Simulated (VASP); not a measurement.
## SiO2: relaxation of shape and atoms at fixed volume with r2SCAN

SiO2:

```
Si O
1.0
     5.16329    0.00000    0.00000
    -2.58165    4.47154    0.00000
     0.00000    0.00000    5.63822
Si O
3 6
Direct
  0.50000 0.50000 0.33333
  0.00000 0.50000 0.66667
  0.50000 0.00000 0.00000
  0.21062 0.78938 0.83333
  0.42124 0.21062 0.16667
  0.21062 0.42124 0.50000
  0.78938 0.21062 0.83333
  0.57876 0.78938 0.16667
  0.78938 0.57876 0.50000
```

```
Program                : VASP 6.6.1
Task                   : relaxation of shape and atoms at fixed volume
Functional             : r2SCAN
Potentials or basis    : VASP PAW PBE potentials, release 64 (Si, O)
Cutoff                 : 660 eV
k mesh                 : 6 × 6 × 4
Occupations            : gaussian, width 0.02 eV
Spin                   : no spin polarisation
Dipole correction      : no
Further INCAR settings : ALGO = Normal; EDIFF = 1e-07; IBRION = 2; EDIFFG = -0.01; NSW = 50; ISIF = 4
```

```yaml
Energy_gained_by_relaxing: 1.4 meV/atom
Ionic_steps: 3
Pressure_after_relaxing: -7.9 GPa
Largest_force_after_relaxing: 0.009 eV/Å
Band_gap_on_the_k_mesh: 6.03 eV (least direct gap 6.25 eV)
```

Forces in eV/Å, atoms in the order of the input:
```
Si   0.000  0.000  0.000
Si   0.000  0.000  0.000
Si   0.000  0.000  0.000
O   -0.008  0.005  0.000
O   -0.008 -0.005  0.000
O    0.000 -0.009  0.000
O    0.008 -0.005  0.000
O    0.008  0.005  0.000
O    0.000  0.009  0.000
```

Stress tensor (GPa, compression positive):
```
-7.81  0.00  0.00
 0.00 -7.81  0.00
 0.00  0.00 -7.97
```

Step by step:
| step | energy change (eV) | largest force (eV/Å) | pressure (GPa) | volume (Å³) |
| --- | --- | --- | --- | --- |
| 1 | 0.0000 | 0.2148 | -8.93 | 130.17 |
| 2 | -0.0099 | 0.1039 | -8.40 | 130.17 |
| 3 | -0.0128 | 0.0094 | -7.87 | 130.17 |

Final structure:
```
Si O
1.0
     5.16387    0.00000    0.00000
    -2.58193    4.47204    0.00000
     0.00000    0.00000    5.63698
Si O
3 6
Direct
  0.50000 0.50000 0.33333
  0.00000 0.50000 0.66667
  0.50000 0.00000 0.00000
  0.21297 0.78703 0.83333
  0.42594 0.21297 0.16667
  0.21297 0.42594 0.50000
  0.78703 0.21297 0.83333
  0.57406 0.78703 0.16667
  0.78703 0.57406 0.50000
```

Levels at points of the mesh, in eV from the valence-band top:
| k point | band 21 | band 22 | band 23 | band 24 | band 25 | band 26 | band 27 | band 28 |
| --- | --- | --- | --- | --- | --- | --- | --- | --- |
| (0.00, 0.00, 0.00) | -0.89 | -0.41 | -0.41 | -0.22 | 6.03 | 9.49 | 9.49 | 9.65 |
| (0.50, 0.00, 0.00) | -1.12 | -1.00 | -0.32 | 0.00 | 8.14 | 8.91 | 10.10 | 10.25 |
| (0.00, 0.00, 0.50) | -1.04 | -0.28 | -0.01 | -0.01 | 7.86 | 7.86 | 9.16 | 10.20 |
| (0.50, 0.00, 0.50) | -0.89 | -0.71 | -0.70 | -0.31 | 8.93 | 9.38 | 9.76 | 9.94 |

Run time: 49 min on 1 thread of Oxide Virtual Turin-like Processor (shared host), peak memory 0.36 GiB.

Caveat: the PAW data sets were made with another functional, which shifts forces and pressure a little. A k mesh can miss the band edges.
